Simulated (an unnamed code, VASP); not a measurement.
Two plane-wave programs on AlRu

```
Al Ru
1.0
     3.00408    0.00000    0.00000
     0.00000    3.09421    0.00000
     0.00000    0.00000    3.00408
Al Ru
1 1
Direct
  0.00000 0.00000 0.00000
  0.50000 0.50000 0.50000
```

Change from the starting cell: strain +0.0300 x Voigt [0, 1, 0, 0, 0, 0], atoms carried along.

Alike in both runs: task single point; functional PBE; k mesh 20 × 20 × 20; occupations gaussian, width 0.15 eV; no spin polarisation.

|  | VASP | unnamed code |
| --- | --- | --- |
| version | VASP 6.6.1 | unnamed code |
| potentials or method | VASP PAW PBE potentials, release 64 (Al, Ru_pv) | scalar-relativistic, plane waves, PAW |
| plane-wave cutoff (eV) | 520 | 420 |
| valence electrons in the cell | 17 | 19 |

|  | VASP | unnamed code | unnamed code less VASP |
| --- | --- | --- | --- |
| gap on the k mesh at the Fermi level (eV) | none | none | - |
| pressure (GPa) | -5.6 | -5.6 | +0.07 |
| traceless stress, the component that is largest in VASP (GPa) | -2.97 | -2.95 | +0.012 |

A gap of «none» marks a metal or a gap that the smearing closes. With one functional, cell and mesh, what is left measures potentials, basis and numerics. VASP's potentials hold 17 valence electrons a cell and the unnamed code's 19, so a difference there can come from the potentials and not from the codes.

How long it took:

|  | VASP | unnamed code |
| --- | --- | --- |
| wall time | not given | 12 s |
| run on | 1 core | 1 thread |
| processor | Intel Xeon 6975P-C (Granite Rapids) | Arm Neoverse V2 |
| launch command | `mpirun -np 1 vasp_std > vasp.out` | `dft run input.yaml --threads 1 --pin off --max-ram 2560MiB --backend cpu --events-out ev --progress --plain --runs-dir out` |

Each run was timed once on a host shared with other jobs, which can slow it. A time includes anything else that the run computed. The unnamed code was a development build. These times show the scale of the cost.
